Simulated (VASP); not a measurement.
Here is a VASP 6.6.1 calculation.

INCAR

```
SYSTEM = BeSe
PREC = Accurate ; ENCUT = 600
EDIFF = 1E-7 ; ISMEAR = 0
SIGMA = 0.05 ; LREAL = .False.
LASPH = .True. ; NELM = 120
ALGO = Normal ; ISIF = 3
LWAVE = .False. ; LCHARG = .False.
GGA = RP ; IBRION = 2
NSW = 80 ; EDIFFG = -0.03
GGA_COMPAT = .False. ; NELMIN = 4
```

File KPOINTS:

```
regular mesh
0
Gamma
  6 6 6
  0 0 0
```

Contents of POSCAR:

```
BeSe
1.0
    0.0000000000      2.5350000000      2.5350000000
    2.5350000000      0.0000000000      2.5350000000
    2.5350000000      2.5350000000      0.0000000000
Be Se
1 1
Direct
    0.0000000000      0.0000000000      0.0000000000
    0.7500000000      0.7500000000      0.7500000000
```

Potentials or basis: VASP PAW PBE potentials, release 64 (Be, Se).

Command:

```sh
$ cat potpaw_PBE.64/Be/POTCAR potpaw_PBE.64/Se/POTCAR > POTCAR
$ mpirun -np 1 vasp_std > vasp.out
```

Problem. What does it give for the band gap on the k mesh?

Solution. 2.84 eV (least direct gap 4.15 eV).

Problem. Estimate the space group after relaxing (to 0.1 Å).

Solution. F-43m (No. 216).

Final structure:
```cif
data_structure
_symmetry_space_group_name_H-M 'P 1'
_symmetry_Int_Tables_number 1
_cell_length_a 3.6961
_cell_length_b 3.6961
_cell_length_c 3.6961
_cell_angle_alpha 60.000
_cell_angle_beta 60.000
_cell_angle_gamma 60.000
_cell_volume 35.70
loop_
_atom_site_label
_atom_site_type_symbol
_atom_site_fract_x
_atom_site_fract_y
_atom_site_fract_z
_atom_site_occupancy
Be1 Be 0.00000 0.00000 0.00000 1
Se1 Se 0.75000 0.75000 0.75000 1
```

 As with any semilocal functional, this RPBE gap is likely too small.

The RPBE cell relaxation behind this (2 atoms in its input) took 41 s of wall time on one MPI rank of Intel Xeon 8259CL. The host was shared with other jobs.
